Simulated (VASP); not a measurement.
# H4CO in VASP: single point with PBE+D3(BJ)

Aim: the single point of H4CO with PBE+D3(BJ).

Program: VASP 6.6.1. These are calculated values, not measurements. Logs are shortened: lines on timing, memory, paths and dates and some standing lists are left out, and cuts for length are marked.

## 1. The cell of the first run

The cell holds a disordered packing, 36 atoms: a = 7.126 Å, b = 7.126 Å, c = 7.126 Å, α = 90.00°, β = 90.00°, γ = 90.00°.

## 2. Single point, PBE+D3(BJ)

Contents of INCAR:

```
PREC = Accurate
ENCUT = 1000
EDIFF = 1E-6
ISMEAR = -1
SIGMA = 0.05
LREAL = Auto
LASPH = True
NELM = 120
ALGO = Normal
ISIF = 2
LWAVE = False
LCHARG = True
GGA = PE
IVDW = 12
LELF = True
LVHAR = True
NBANDS = 66
GGA_COMPAT = False
```

Contents of KPOINTS:

```
regular mesh
0
Gamma
  1 1 1
```

Contents of POSCAR:

```
H4CO
1.0
    7.1256230000      0.0000000000      0.0000000000
    0.0000000000      7.1256230000      0.0000000000
    0.0000000000      0.0000000000      7.1256230000
C O H
6 6 24
Direct
    0.8126069582      0.0751140832      0.3807477681
    0.3071586944     -0.0178090396      0.2404188231
    0.5544874293      0.6024407008      0.6924760716
    0.0782610330      0.5369201361      0.5046818382
   -0.0437906814      0.9674179026      0.8477437615
    0.1176944546      0.4350399050     -0.0071182207
    0.7499433764     -0.0882573159      0.2782434870
    0.4380642658      0.0669240124      0.1143162814
    0.5596739368      0.4796306033      0.5322155614
    0.1940602531      0.3975716439      0.4250758211
    0.1198921609      0.9660692057      0.7336854822
    0.2387012857      0.3128401823     -0.1109381048
    0.6913002185      0.1269919659      0.4597703865
    0.8561956816     -0.1350121067      0.2061067983
    0.9273675324      0.0402242172      0.4772596345
    0.8600932882      0.1861908251      0.2841334455
    0.1848074791      0.0743926444      0.2494855175
    0.5609222391      0.0103319851      0.1430190549
    0.2638212955     -0.1582645372      0.1910354812
    0.3655316253     -0.0312070473      0.3830360811
    0.4306222954      0.5620432865      0.7741557939
    0.6531722455      0.5278132698      0.4450400710
    0.6803678743      0.5836020887      0.7804732750
    0.5421622706      0.7504911181      0.6501806000
   -0.0598225325      0.5279869960      0.4347354973
    0.3254789866      0.4221129636      0.4624856290
    0.0563883234      0.5146197734      0.6561366561
    0.1326524266      0.6802999205      0.4847121702
   -0.1276342512      0.8418453865      0.8146604799
    0.1801671520      1.0887035397      0.7565554689
   -0.0068308299      0.9649213511      0.9982189479
   -0.1325586300      1.0934795290      0.8224255914
   -0.0279291569      0.4154881975     -0.0565732739
    0.3274839383      0.2526903633     -0.0236285737
    0.1263692512      0.4060928253      0.1447375040
    0.1564439101      0.5836607244     -0.0311393068
```

Potentials or basis: VASP PAW PBE potentials, release 64 (C_h, O_h, H_h).

Run with:

```
$ cat potpaw_PBE.64/C_h/POTCAR potpaw_PBE.64/O_h/POTCAR potpaw_PBE.64/H_h/POTCAR > POTCAR
$ mpirun -np 1 vasp_gam > vasp.out
```

OUTCAR:

```text
PREC = Accurate
   ENCUT = 1000
   EDIFF = 1E-6
   ISMEAR = -1
   LREAL = Auto
   LASPH = True
   NELM = 120
   ISIF = 2
   GGA = PE
   IVDW = 12
 IVDW          = 12

 ion  position               nearest neighbor table
   1  0.813  0.075  0.381-  13 1.10  15 1.10  16 1.10   7 1.45
   2  0.307  0.982  0.240-  17 1.09  20 1.10  19 1.10   8 1.43
   3  0.554  0.602  0.692-  21 1.10  24 1.10  23 1.10   9 1.44
   4  0.078  0.537  0.505-  27 1.10  28 1.10  25 1.10  10 1.41
   5  0.956  0.967  0.848-  29 1.10  31 1.10  32 1.11  11 1.42
   6  0.118  0.435  0.993-  35 1.10  33 1.10  36 1.11  12 1.43
   7  0.750  0.912  0.278-  14 0.97   1 1.45
   8  0.438  0.067  0.114-  18 0.99   2 1.43
   9  0.560  0.480  0.532-  22 0.97   3 1.44
  10  0.194  0.398  0.425-  26 0.99   4 1.41
  11  0.120  0.966  0.734-  30 0.99   5 1.42
  12  0.239  0.313  0.889-  34 0.99   6 1.43
  13  0.691  0.127  0.460-   1 1.10
  14  0.856  0.865  0.206-   7 0.97
  15  0.927  0.040  0.477-   1 1.10
  16  0.860  0.186  0.284-   1 1.10
  17  0.185  0.074  0.249-   2 1.09
[... 17 lines left out ...]
  35  0.126  0.406  0.145-   6 1.10
  36  0.156  0.584  0.969-   6 1.11

  LATTYP: Found a simple cubic cell.
 ALAT       =     7.1256230000

  Lattice vectors:

 A1 = (   7.1256230000,   0.0000000000,   0.0000000000)
 A2 = (   0.0000000000,   7.1256230000,   0.0000000000)
 A3 = (   0.0000000000,   0.0000000000,   7.1256230000)

Analysis of symmetry for initial positions (statically):
=====================================================================
 Subroutine PRICEL returns:
 Original cell was already a primitive cell.

 Routine SETGRP: Setting up the symmetry group for a
 simple cubic supercell.

 Subroutine GETGRP returns: Found  1 space group operations
 (whereof  1 operations were pure point group operations)
 out of a pool of 48 trial point group operations.

The static configuration has the point symmetry C_1 .

Analysis of symmetry for dynamics (positions and initial velocities):
=====================================================================
 Subroutine PRICEL returns:
 Original cell was already a primitive cell.

 Routine SETGRP: Setting up the symmetry group for a
 simple cubic supercell.

 Subroutine GETGRP returns: Found  1 space group operations
 (whereof  1 operations were pure point group operations)
 out of a pool of 48 trial point group operations.

[... 145 lines left out ...]
   LREAL  =      T    real-space projection
   EDIFFG = 0.1E-04   stopping-criterion for IOM
   NSW    =      0    number of steps for IOM
   IBRION =     -1    ionic relax: 0-MD 1-quasi-New 2-CG
   NFREE  =      0    steps in history (QN), initial steepest desc. (CG)
   ISIF   =      2    stress and relaxation
   ISYM   =      2    0-nonsym 1-usesym 2-fastsym
   POTIM  = 0.5000    time-step for ionic-motion
   TEBEG  =    0.0;   TEEND  =   0.0 temperature during run
   PSTRESS=    0.0 pullay stress
   NELECT =      84.0000    total number of electrons
   NUPDOWN=      -1.0000    fix difference up-down
   EMIN   =  10.00;   EMAX   =-10.00  energy-range for DOS
   EFERMI =   0.00;   METHOD = LEGACY
   ISMEAR =    -1;   SIGMA  =   0.05  broadening in eV -4-tet -1-fermi 0-gaus
   EFERMI_NEDOS =   21; number of points for ismear=-14 and -15
   IALGO  =     38    algorithm
   IMIX   =      4    mixing-type and parameters
     AMIX     =   0.40;   BMIX     =  1.00
     AMIX_MAG =   1.60;   BMIX_MAG =  1.00
  volume/ion in A,a.u.               =      10.05        67.82
  Fermi-wavevector in a.u.,A,eV,Ry     =   1.006186  1.901416 13.774687  1.012411
  Thomas-Fermi vector in A             =   2.138913
   LORBIT       =      0    0 simple, 1 ext, 2 COOP (PROOUT), +10 PAW based schemes
   GGA     = PE    functional components
   LHFCALC =     F    Hartree Fock is set to
   AEXX    =    0.0000 exact exchange contribution
   IVDW    =    12    specifies the selected vdW correction
   LEPSILON=     F    determine dielectric tensor
   LRPA    =     F    only Hartree local field effects (RPA)
 non-spin polarized calculation
  energy-cutoff  :     1000.00
  volume of cell :      361.80
 maximum number of plane-waves:     12911
 NGX is ok and might be reduce to    80

 number of electron      84.0000000 magnetization

 Free energy of the ion-electron system (eV)
  ---------------------------------------------------
  ext. energy  EPLUGINS =         0.00000000
  ---------------------------------------------------
  free energy    TOTEN  =      -182.97784764 eV

  energy without entropy =     -182.97784764  energy(sigma->0) =     -182.97784764

 E-fermi :  -1.1234     XC(G=0):  -6.7891

 val. band max:       -2.3581747045   @ k =   0.0000   0.0000   0.0000
 cond. band min:       2.3570250876   @ k =   0.0000   0.0000   0.0000
 fundamental gap:      4.7151997921
 Fermi energy:        -1.1234301479

 k-point     1 :       0.0000    0.0000    0.0000
  band No.  band energies     occupation
      1     -22.5333      2.00000
      2     -22.3528      2.00000
      3     -21.8720      2.00000
      4     -21.6437      2.00000
      5     -21.5064      2.00000
      6     -21.4582      2.00000
[... 46 lines left out ...]
     53       5.8487      0.00000
     54       6.0267      0.00000
 [bands above 54 left out]

------------------------ aborting loop because EDIFF is reached ----------------------------------------

 Edisp (eV)   -1.36865

 E8    (eV) :    -0.2965

  FORCE on cell =-STRESS in cart. coord.  units (eV):
  Direction    XX          YY          ZZ          XY          YZ          ZX
  --------------------------------------------------------------------------------------
  -------------------------------------------------------------------------------------
  Total      -0.55227    -1.88889     0.47604     0.33957     0.27637    -0.06512
  in kB      -2.44564    -8.36466     2.10806     1.50375     1.22385    -0.28837
  external pressure =       -2.90 kB  Pullay stress =        0.00 kB

 VOLUME and BASIS-vectors are now :
 -----------------------------------------------------------------------------
  energy-cutoff  :     1000.00
  volume of cell :      361.80
      direct lattice vectors                 reciprocal lattice vectors
     7.125623000  0.000000000  0.000000000     0.140338606  0.000000000  0.000000000
     0.000000000  7.125623000  0.000000000     0.000000000  0.140338606  0.000000000
     0.000000000  0.000000000  7.125623000     0.000000000  0.000000000  0.140338606

 POSITION                                       TOTAL-FORCE (eV/Angst)
 -----------------------------------------------------------------------------------
      5.79033      0.53523      2.71307         0.007388      0.084994      0.046496
      2.18870      6.99872      1.71313         0.029152      0.010322      0.022842
      3.95107      4.29277      4.93432        -0.024527      0.049592      0.031900
      0.55766      3.82589      3.59617        -0.056406      0.035425     -0.052391
      6.81359      6.89346      6.04070        -0.051800      0.099999     -0.188178
      0.83865      3.09993      7.07490        -0.022799      0.040329      0.025639
[... 28 lines left out ...]
      0.90046      2.89366      1.03134         0.023945      0.029734     -0.068315
      1.11476      4.15895      6.90374        -0.008540     -0.088492     -0.006300
 -----------------------------------------------------------------------------------
    total drift:                                0.002422      0.003076     -0.002867

  FREE ENERGIE OF THE ION-ELECTRON SYSTEM (eV)
  ---------------------------------------------------
  free  energy   TOTEN  =      -184.3464973743 eV

  energy  without entropy=     -184.3464973742  energy(sigma->0) =     -184.34649737
```

Wall time 2.5 min (1 thread of Intel Xeon Platinum 8259CL at 2.50GHz (Skylake/Cascade Lake), shared host); peak memory 0.88 GiB.

Results:

- Free energy: -184.3465 eV
- Pressure: -0.3 GPa
- Largest force: 0.269 eV/Å
- Band gap on the k mesh: 4.72 eV
- Dispersion energy per atom: -0.038 eV

Forces on the atoms (eV/Å):
```
C    0.007  0.085  0.046
C    0.029  0.010  0.023
C   -0.025  0.050  0.032
C   -0.056  0.035 -0.052
C   -0.052  0.100 -0.188
C   -0.023  0.040  0.026
O    0.032 -0.077 -0.069
O   -0.049  0.007  0.066
O    0.022  0.014 -0.041
O    0.034 -0.014  0.024
O   -0.133  0.136  0.071
O    0.057  0.027 -0.036
H    0.025 -0.014 -0.010
H   -0.044  0.030  0.023
H   -0.007  0.009  0.007
H   -0.023 -0.014  0.017
H    0.008 -0.006  0.001
H    0.021 -0.001 -0.014
H    0.010  0.006  0.011
H   -0.052 -0.001 -0.057
H    0.049 -0.008 -0.031
H   -0.045  0.016  0.008
H   -0.014  0.006 -0.027
H    0.004 -0.039  0.019
H    0.023 -0.003  0.032
H    0.005  0.000 -0.002
H   -0.013 -0.006  0.038
H   -0.018 -0.014  0.011
H    0.099  0.103  0.021
H   -0.060 -0.081  0.026
H    0.010  0.000  0.006
H    0.107 -0.238  0.061
H    0.057 -0.006  0.041
H   -0.002 -0.094 -0.008
H    0.024  0.030 -0.068
H   -0.009 -0.088 -0.006
```

Caveat: the k points lie up to 0.88 Å⁻¹ apart.
